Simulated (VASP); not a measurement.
# FeO (I4/mmm) in VASP: further runs

The runs below take FeO through single point, with PBEsol, PBE, PBEsol-based global hybrid with 25 % exact exchange.

Program: VASP 6.6.1. These are calculated values, not measurements. Logs are shortened: lines on timing, memory, paths and dates and some standing lists are left out, and cuts for length are marked.

## Step 1: The cell of the first run

The structure is tetragonal, space group I4/mmm (No. 139). Conventional cell: a = 3.204 Å, b = 3.204 Å, c = 4.167 Å, α = 90.00°, β = 90.00°, γ = 90.00°. Fe (site symmetry 4/mmm) has 6 O at 2.08 to 2.27 Å within 2.8 Å. Within 2.8 Å of O (site symmetry 4/mmm) lie 6 Fe at 2.08 to 2.27 Å.

## Step 2: Single point, PBEsol

File INCAR:

```
ALGO = Normal ; EDIFF = 1E-6
ENCUT = 700 ; GGA = PS
GGA_COMPAT = F ; ISIF = 2
ISMEAR = -1 ; LASPH = T
LCHARG = F ; LREAL = F
LWAVE = F ; NBANDS = 18
NELM = 120 ; PREC = Accurate
SIGMA = 0.05
```

File KPOINTS:

```
k-points
0
Gamma
  12 12 12
```

File POSCAR:

```
FeO
1.0
   -1.6021034130      1.6021034130      2.0833922500
    1.6021034130     -1.6021034130      2.0833922500
    1.6021034130      1.6021034130     -2.0833922500
Fe O
1 1
Direct
    0.0000000000      0.0000000000      0.0000000000
    0.5000000000      0.5000000000      0.0000000000
```

Potentials or basis: VASP PAW PBE potentials, release 64 (Fe_sv, O).

Started as:

```console
> cat potpaw_PBE.64/Fe_sv/POTCAR potpaw_PBE.64/O/POTCAR > POTCAR
> mpirun -np 1 vasp_std > vasp.out
```

OUTCAR:

```text
EDIFF = 1E-6
   ENCUT = 700
   GGA = PS
   ISIF = 2
   ISMEAR = -1
   LASPH = T
   LREAL = F
   NELM = 120
   PREC = Accurate

 ion  position               nearest neighbor table
   1  0.000  0.000  0.000-   2 2.08   2 2.08
   2  0.500  0.500  0.000-   1 2.08   1 2.08

  LATTYP: Found a body centered tetragonal cell.
 ALAT       =     3.2042068260
 C/A-ratio  =     1.3004105934

  Lattice vectors:

 A1 = (  -1.6021034130,   1.6021034130,   2.0833922500)
 A2 = (   1.6021034130,  -1.6021034130,   2.0833922500)
 A3 = (   1.6021034130,   1.6021034130,  -2.0833922500)

Analysis of symmetry for initial positions (statically):
=====================================================================
 Subroutine PRICEL returns:
 Original cell was already a primitive cell.

 Routine SETGRP: Setting up the symmetry group for a
 body centered tetragonal supercell.

 Subroutine GETGRP returns: Found 16 space group operations
 (whereof 16 operations were pure point group operations)
 out of a pool of 16 trial point group operations.

The static configuration has the point symmetry D_4h.

Analysis of symmetry for dynamics (positions and initial velocities):
=====================================================================
 Subroutine PRICEL returns:
 Original cell was already a primitive cell.

 Routine SETGRP: Setting up the symmetry group for a
 body centered tetragonal supercell.

 Subroutine GETGRP returns: Found 16 space group operations
 (whereof 16 operations were pure point group operations)
 out of a pool of 16 trial point group operations.

The dynamic configuration has the point symmetry D_4h.

 Subroutine INISYM returns: Found 16 space group operations
 (whereof 16 operations are pure point group operations),
 and found     1 'primitive' translations

----------------------------------------------------------------------------------------

                                     Primitive cell

  volume of cell :      21.3901

  direct lattice vectors                    reciprocal lattice vectors
    -1.602103413  1.602103413  2.083392250     0.000000000  0.312089717  0.239993213
[... 78 lines left out ...]
   ISTART =      0    job   : 0-new  1-cont  2-samecut
   ICHARG =      2    charge: 1-file 2-atom 10-const
   ISPIN  =      1    spin polarized calculation?
   LNONCOLLINEAR =      F non collinear calculations
   LSORBIT =      F    spin-orbit coupling
   LASPH  =      T    aspherical Exc in radial PAW
   ENCUT  =  700.0 eV  51.45 Ry    7.17 a.u.   6.64  6.64  6.64*2*pi/ulx,y,z
   NELM   =    120;   NELMIN=  2; NELMDL= -5     # of ELM steps
   EDIFF  = 0.1E-05   stopping-criterion for ELM
   LREAL  =      F    real-space projection
   EDIFFG = 0.1E-04   stopping-criterion for IOM
   NSW    =      0    number of steps for IOM
   IBRION =     -1    ionic relax: 0-MD 1-quasi-New 2-CG
   NFREE  =      0    steps in history (QN), initial steepest desc. (CG)
   ISIF   =      2    stress and relaxation
   ISYM   =      2    0-nonsym 1-usesym 2-fastsym
   POTIM  = 0.5000    time-step for ionic-motion
   TEBEG  =    0.0;   TEEND  =   0.0 temperature during run
   PSTRESS=    0.0 pullay stress
   NELECT =      22.0000    total number of electrons
   NUPDOWN=      -1.0000    fix difference up-down
   EMIN   =  10.00;   EMAX   =-10.00  energy-range for DOS
   EFERMI =   0.00;   METHOD = LEGACY
   ISMEAR =    -1;   SIGMA  =   0.05  broadening in eV -4-tet -1-fermi 0-gaus
   EFERMI_NEDOS =   21; number of points for ismear=-14 and -15
   IALGO  =     38    algorithm
   IMIX   =      4    mixing-type and parameters
     AMIX     =   0.40;   BMIX     =  1.00
     AMIX_MAG =   1.60;   BMIX_MAG =  1.00
  volume/ion in A,a.u.               =      10.70        72.17
  Fermi-wavevector in a.u.,A,eV,Ry     =   1.652513  3.122798 37.154801  2.730801
  Thomas-Fermi vector in A             =   2.741110
   LORBIT       =      0    0 simple, 1 ext, 2 COOP (PROOUT), +10 PAW based schemes
   GGA     = PS    functional components
   LHFCALC =     F    Hartree Fock is set to
   AEXX    =    0.0000 exact exchange contribution
   IVDW    =     0    specifies the selected vdW correction
   LEPSILON=     F    determine dielectric tensor
   LRPA    =     F    only Hartree local field effects (RPA)
 non-spin polarized calculation
  energy-cutoff  :      700.00
  volume of cell :       21.39
 maximum number of plane-waves:       911
   NGX = 13   NGY = 13   NGZ = 13

 number of electron      21.9999994 magnetization

 Free energy of the ion-electron system (eV)
  ---------------------------------------------------
  ext. energy  EPLUGINS =         0.00000000
  ---------------------------------------------------
  free energy    TOTEN  =       -14.22514438 eV

  energy without entropy =      -14.14883335  energy(sigma->0) =      -14.18698887

 E-fermi :   7.9999     XC(G=0): -12.4306

 val. band max:        7.9991710325   @ k =  -0.3333   0.5000   0.1667
 cond. band min:       8.0020260101   @ k =   0.5000   0.2500   0.0000
 fundamental gap:      0.0028549776
 Fermi energy:         7.9999447454

 k-point     1 :       0.0000    0.0000    0.0000
  band No.  band energies     occupation
      1     -78.4982      2.00000
      2     -44.8588      2.00000
      3     -44.6223      2.00000
      4     -44.6223      2.00000
      5     -11.9326      2.00000
      6       4.3634      2.00000
[... 481 lines left out ...]
      5     -11.1183      2.00000
      6       1.2269      2.00000
[... 10 lines left out ...]
     17      22.5458      0.00000
     18      26.4773      0.00000

 [... further k-points ...]

------------------------ aborting loop because EDIFF is reached ----------------------------------------

  FORCE on cell =-STRESS in cart. coord.  units (eV):
  Direction    XX          YY          ZZ          XY          YZ          ZX
  --------------------------------------------------------------------------------------
  -------------------------------------------------------------------------------------
  Total       -4.8567584     -4.8567584     -5.4789986      0.0000000      0.0000000     -0.0000000
  in kB     -363.7851421   -363.7851421   -410.3927176      0.0000000      0.0000000     -0.0000000
  external PRESSURE =    -379.3210006 kB  Pullay stress =       0.0000000 kB

 VOLUME and BASIS-vectors are now :
 -----------------------------------------------------------------------------
  energy-cutoff  :      700.00
  volume of cell :       21.39
      direct lattice vectors                 reciprocal lattice vectors
    -1.602103413  1.602103413  2.083392250     0.000000000  0.312089717  0.239993213
     1.602103413 -1.602103413  2.083392250     0.312089717  0.000000000  0.239993213
     1.602103413  1.602103413 -2.083392250     0.312089717  0.312089717  0.000000000

 POSITION                                       TOTAL-FORCE (eV/Angst)
 -----------------------------------------------------------------------------------
      0.00000      0.00000      0.00000        -0.000000      0.000000     -0.000000
      0.00000      0.00000      2.08339         0.000000     -0.000000      0.000000
 -----------------------------------------------------------------------------------
    total drift:                                0.000000     -0.000000     -0.000000

  FREE ENERGIE OF THE ION-ELECTRON SYSTEM (eV)
  ---------------------------------------------------
  free  energy   TOTEN  =       -14.2251443785 eV

  energy  without entropy=      -14.1488333541  energy(sigma->0) =      -14.18698887
```

stdout:

```text
POSCAR found type information on POSCAR FeO
 POSCAR found :  2 types and       2 ions
 scaLAPACK will be used
 -----------------------------------------------------------------------------
|                                                                             |
|                                                                             |
|     You enforced a specific xc type in the INCAR file but a different       |
|     I HOPE YOU KNOW WHAT YOU ARE DOING!                                     |
|                                                                             |
 -----------------------------------------------------------------------------

 LDA part: xc-table for (Slater+PW92), standard interpolation
 POSCAR, INCAR and KPOINTS ok, starting setup
 FFT: planning ... GRIDC
 FFT: planning ... GRID_SOFT
 FFT: planning ... GRID
 WAVECAR not read
 entering main loop
```

Run time: 59 s. Hardware: 1 thread of Intel Xeon Platinum 8488C (Sapphire Rapids), shared host; peak memory 0.22 GiB.

Results:

| Property | Result |
| --- | --- |
| Free energy | -14.2251 eV |
| Pressure | -37.9 GPa |
| Band gap on the k mesh | zero (bands 11 and 12 overlap by 0.90 eV) |

Stress tensor (GPa, compression positive):
```
-36.38   0.00   0.00
  0.00 -36.38   0.00
  0.00   0.00 -41.04
```

Caveat: the cell stands under tension; the PAW data sets were made with another functional, which shifts forces and pressure a little; the run has no spin polarisation; semilocal functionals often make such compounds metallic where correlation or magnetic order opens a gap, which also shifts bond lengths. With open d or f shells a metallic result of PBEsol can be an artefact of self-interaction; +U or a hybrid may open a gap.

## Step 3: Single point, PBE, collinear spin, ferromagnetic start

File INCAR:

```
PREC     = Accurate       # precision mode
ENCUT    = 700            # plane-wave cutoff, eV
EDIFF    = 1E-6           # SCF threshold, eV
ISMEAR   = -1             # smearing method
SIGMA    = 0.05           # smearing width, eV
LREAL    = F              # projectors in reciprocal space
LASPH    = T              # aspherical terms in the spheres
NELM     = 200            # most SCF steps
ALGO     = Normal         # electronic algorithm
ISIF     = 2              # what is computed and relaxed
LWAVE    = F              # write WAVECAR
LCHARG   = F              # write CHGCAR
ISPIN    = 2              # spin polarisation
MAGMOM   = 2.2 0          # initial moments
LORBIT   = 11             # projections on sites
NUPDOWN  = 2.2            # fixed moment
LMAXMIX  = 4              # l up to which the mixer works
GGA      = PE             # functional
NBANDS   = 22             # bands
GGA_COMPAT= F
```

File KPOINTS:

```
regular mesh
0
Gamma
  10 10 10
```

POSCAR is that of step 2.

Potentials or basis: VASP PAW PBE potentials, release 64 (Fe_sv, O).

Started as:

```console
> cat potpaw_PBE.64/Fe_sv/POTCAR potpaw_PBE.64/O/POTCAR > POTCAR
> mpirun -np 1 vasp_std > vasp.out
```

Run time: 3 min. Hardware: 1 thread of Intel Xeon Platinum 8375C at 2.90GHz (Ice Lake), shared host; peak memory 0.25 GiB.

It converged, with:

```
Free energy                                           : -14.1442 eV
Pressure                                              : -23.9 GPa
Net moment                                            : 2.20 μB per cell
Site moments                                          : Fe +2.09; O -0.02 μB
Valence electrons inside the program's atomic spheres : Fe 13.67; O 4.91
```

Stress tensor (GPa, compression positive):
```
-23.36   0.00   0.00
  0.00 -23.36   0.00
  0.00   0.00 -25.00
```

Caveat: the cell stands under tension; the total moment is fixed, so each spin has its own Fermi level and the state may be an excited one; a cell with one magnetic atom can't hold antiferromagnetic order, which such compounds often take.

## Step 4: Single point, PBEsol-based global hybrid with 25 % exact exchange, collinear spin, ferromagnetic start

This run uses another cell than the first one, of 10.13 Å³/atom.

File POSCAR:

```
FeO
1.0
   -1.5843975390      1.5843975390      2.0184805394
    1.5843975390     -1.5843975390      2.0184805394
    1.5843975390      1.5843975390     -2.0184805394
Fe O
1 1
Direct
    0.0000000000      0.0000000000      0.0000000000
    0.5000000000      0.5000000000      0.0000000000
```

File INCAR.step1:

```
PREC = Accurate
ENCUT = 520
EDIFF = 1E-5
ISMEAR = -1
SIGMA = 0.05
LREAL = False
LASPH = True
NELM = 150
ALGO = Normal
ISIF = 2
LWAVE = True
LCHARG = False
ISPIN = 2
MAGMOM = 3 0
LORBIT = 11
LMAXMIX = 4
NBANDS = 18
GGA = PE
KPAR = 4
```

File INCAR.step2:

```
PREC = Accurate
ENCUT = 520
EDIFF = 1E-7
ISMEAR = -1
SIGMA = 0.05
LREAL = False
LASPH = True
NELM = 150
ALGO = Normal
ISIF = 2
LWAVE = False
LCHARG = False
ISPIN = 2
MAGMOM = 3 0
LORBIT = 11
LMAXMIX = 4
GGA = PS
LHFCALC = True
AEXX = 0.25
PRECFOCK = Normal
NBANDS = 18
ISTART = 1
KPAR = 4
```

File KPOINTS:

```
regular mesh
0
Gamma
  6 6 6
```

Potentials or basis: VASP PAW PBE potentials, release 64 (Fe, O).

Started as:

```console
> cat potpaw_PBE.64/Fe/POTCAR potpaw_PBE.64/O/POTCAR > POTCAR
> cp INCAR.step1 INCAR
> mpirun -np 4 vasp_std > vasp.out
> cp INCAR.step2 INCAR
> mpirun -np 4 vasp_std > vasp.out
```

Run time: 21 min. Hardware: 4 MPI ranks of Intel Xeon 6975P-C (Granite Rapids), shared host; peak memory 0.16 GiB.

Results (log left out):

* Free energy: -23.7559 eV
* Pressure: 0.8 GPa
* Band gap on the k mesh: 1.62 eV (least direct gap 1.65 eV)
* Net moment: 4.00 μB per cell
* Site moments: Fe +3.66; O +0.23 μB
* Valence electrons inside the program's atomic spheres: Fe 6.76; O 5.05

Stress tensor (GPa, compression positive):
```
0.42 0.00 0.00
0.00 0.42 0.00
0.00 0.00 1.42
```

Levels at points of the mesh, in eV from the valence-band top:
Spin up:
```tsv
k point	band 5	band 6	band 7	band 8	band 9	band 10	band 11	band 12	band 13	band 14
(0.00, 0.00, 0.00)	-4.60	-4.14	-3.69	-3.69	-3.51	2.48	17.87	19.38	19.38	20.11
(0.50, 0.00, 0.00)	-4.34	-3.97	-2.79	-0.93	-0.48	6.25	11.46	13.94	16.51	22.05
(0.50, 0.50, 0.00)	-4.71	-4.58	-4.29	-3.75	-2.74	7.86	11.07	13.29	17.39	18.73
(0.50, 0.50, 0.50)	-4.76	-4.36	-4.36	-4.13	-4.02	8.08	12.27	12.50	16.86	16.86
```
Spin down:
| k point | band 1 | band 2 | band 3 | band 4 | band 5 | band 6 | band 7 | band 8 | band 9 | band 10 |
| --- | --- | --- | --- | --- | --- | --- | --- | --- | --- | --- |
| (0.00, 0.00, 0.00) | -21.61 | -3.42 | -2.85 | -2.85 | -1.04 | 2.49 | 3.27 | 3.27 | 4.65 | 4.78 |
| (0.50, 0.00, 0.00) | -20.32 | -8.20 | -5.19 | -4.69 | -0.20 | 5.10 | 5.16 | 6.90 | 6.92 | 7.14 |
| (0.50, 0.50, 0.00) | -20.42 | -7.09 | -4.68 | -3.78 | -0.03 | 1.62 | 4.54 | 5.52 | 5.73 | 9.49 |
| (0.50, 0.50, 0.50) | -20.22 | -6.90 | -4.59 | -4.59 | -2.74 | 5.01 | 5.39 | 5.40 | 5.74 | 9.48 |

Caveat: the k points lie up to 0.42 Å⁻¹ apart; the PAW data sets were made with another functional, which shifts forces and pressure a little; a cell with one magnetic atom can't hold antiferromagnetic order, which such compounds often take. A k mesh can miss the band edges.

## Step 5: Single point, PBE

File INCAR:

```
SYSTEM = FeO
  PREC = Accurate
  ENCUT = 700
  EDIFF = 1E-6
  ISMEAR = -1
  SIGMA = 0.05
  LREAL = .FALSE.
  LASPH = .TRUE.
  NELM = 120
  ALGO = Normal
  ISIF = 2
  LWAVE = .FALSE.
  LCHARG = .FALSE.
  GGA = PE
  NBANDS = 18
  GGA_COMPAT = .FALSE.
```

File KPOINTS:

```
Automatic mesh
0
G
  12 12 12
  0 0 0
```

File POSCAR:

```
FeO
1.0
   -1.6021034130      1.6021034130      2.0833922500
    1.6021034130     -1.6021034130      2.0833922500
    1.6021034130      1.6021034130     -2.0833922500
Fe O
1 1
Direct
    0.0000000000      0.0000000000      0.0000000000
    0.5000000000      0.5000000000      0.0000000000
```

Potentials or basis: VASP PAW PBE potentials, release 64 (Fe_sv, O).

Started as:

```console
> cat potpaw_PBE.64/Fe_sv/POTCAR potpaw_PBE.64/O/POTCAR > POTCAR
> mpirun -np 1 vasp_std > vasp.out
```

Wall time 45 s (1 thread of Intel Xeon 6975P-C (Granite Rapids), shared host); peak memory 0.22 GiB.

Results (log left out):

* Free energy: -13.3981 eV
* Pressure: -30.7 GPa
* Band gap on the k mesh: zero (bands 11 and 12 overlap by 0.89 eV)

Stress tensor (GPa, compression positive):
```
-29.97   0.00   0.00
  0.00 -29.97   0.00
  0.00   0.00 -32.10
```

Levels at points of the mesh, in eV from the Fermi level:
```csv
k point,band 7,band 8,band 9,band 10,band 11,band 12,band 13,band 14,band 15,band 16
"(0.00, 0.00, 0.00)",-3.35,-3.35,-1.29,-1.29,-0.92,-0.85,-0.74,0.94,15.94,17.71
"(0.50, 0.00, 0.00)",-5.31,-5.10,-0.29,-0.22,-0.03,1.33,1.79,4.75,8.78,12.32
"(0.50, 0.50, 0.00)",-4.60,-4.09,-2.20,-0.39,0.01,0.03,0.05,6.19,8.55,12.18
"(0.50, 0.50, 0.50)",-4.57,-4.57,-2.12,-0.16,-0.03,-0.03,0.02,6.34,9.58,11.19
```

Caveat: the cell stands under tension; the run has no spin polarisation; semilocal functionals often make such compounds metallic where correlation or magnetic order opens a gap, which also shifts bond lengths. With open d or f shells a metallic result of PBE can be an artefact of self-interaction; +U or a hybrid may open a gap.

## Step 6: Single point, PBEsol, collinear spin, ferromagnetic start

File INCAR:

```
SYSTEM = FeO
  PREC = Accurate
  ENCUT = 700
  EDIFF = 1E-6
  ISMEAR = -1
  SIGMA = 0.05
  LREAL = .FALSE.
  LASPH = .TRUE.
  NELM = 200
  ALGO = Normal
  ISIF = 2
  LWAVE = .FALSE.
  LCHARG = .FALSE.
  ISPIN = 2
  MAGMOM = 4.5 0
  LORBIT = 11
  NUPDOWN = 4.5
  LMAXMIX = 4
  GGA = PS
  NBANDS = 22
  GGA_COMPAT = .FALSE.
```

File KPOINTS:

```
Automatic mesh
0
G
  10 10 10
  0 0 0
```

POSCAR is that of step 5.

Potentials or basis: VASP PAW PBE potentials, release 64 (Fe_sv, O).

Started as:

```console
> cat potpaw_PBE.64/Fe_sv/POTCAR potpaw_PBE.64/O/POTCAR > POTCAR
> mpirun -np 1 vasp_std > vasp.out
```

It took 3.1 min on 1 thread of AMD EPYC 7R43 (Zen 3), shared host; peak memory 0.21 GiB.

Results (log left out):

- Free energy: -15.0951 eV
- Pressure: -7.3 GPa
- Net moment: 4.50 μB per cell
- Site moments: Fe +3.65; O +0.44 μB
- Valence electrons inside the program's atomic spheres: Fe 13.52; O 4.94

Stress tensor (GPa, compression positive):
```
-9.16  0.00  0.00
 0.00 -9.16  0.00
 0.00  0.00 -3.43
```

Caveat: the stress differs along the axes, from -9 to -3 GPa; the PAW data sets were made with another functional, which shifts forces and pressure a little; the total moment is fixed, so each spin has its own Fermi level and the state may be an excited one; a cell with one magnetic atom can't hold antiferromagnetic order, which such compounds often take.

## Step 7: Summary

| level | potentials or basis | spin | fixed moment (μB) | cell | k mesh | cutoff (eV) | grid for exact exchange (PRECFOCK) | share of exact exchange | gap on the mesh (eV) | pressure (GPa) | moment (μB) |
| --- | --- | --- | --- | --- | --- | --- | --- | --- | --- | --- | --- |
| PBEsol | VASP PAW PBE potentials, release 64 (Fe_sv, O) | off | - | a = 3.078 Å, angles 117.3, 117.3, 94.8°, 2 atoms | 12 × 12 × 12 | 700 | - | - | none | -37.9 | - |
| PBE | VASP PAW PBE potentials, release 64 (Fe_sv, O) | collinear, ferromagnetic start | 2.2 | a = 3.078 Å, angles 117.3, 117.3, 94.8°, 2 atoms | 10 × 10 × 10 | 700 | - | - | - | -23.9 | 2.20 |
| PBEsol-based global hybrid with 25 % exact exchange | VASP PAW PBE potentials, release 64 (Fe, O) | collinear, ferromagnetic start | - | a = 3.016 Å, angles 116.6, 116.6, 96.0°, 2 atoms | 6 × 6 × 6 | 520 | Normal | 0.25 | 1.62 | 0.8 | 4.00 |
| PBE | VASP PAW PBE potentials, release 64 (Fe_sv, O) | off | - | a = 3.078 Å, angles 117.3, 117.3, 94.8°, 2 atoms | 12 × 12 × 12 | 700 | - | - | none | -30.7 | - |
| PBEsol | VASP PAW PBE potentials, release 64 (Fe_sv, O) | collinear, ferromagnetic start | 4.5 | a = 3.078 Å, angles 117.3, 117.3, 94.8°, 2 atoms | 10 × 10 × 10 | 700 | - | - | - | -7.3 | 4.50 |

Alike in all rows: task single point; smearing fermi-dirac 0.05 eV.

Caveats: some runs use coarse meshes; the cell stands under tension (at least some runs); the PAW data sets were made with another functional, which shifts forces and pressure a little (at least some runs); a cell with one magnetic atom can't hold antiferromagnetic order, which such compounds often take (at least some runs); semilocal functionals often make such compounds metallic where correlation or magnetic order opens a gap, which also shifts bond lengths (at least some runs); the total moment is fixed, so each spin has its own Fermi level and the state may be an excited one (at least some runs); the stress differs along the axes, from -9 to -3 GPa (at least some runs).

Absolute energies hang on the potentials; compare differences alone.
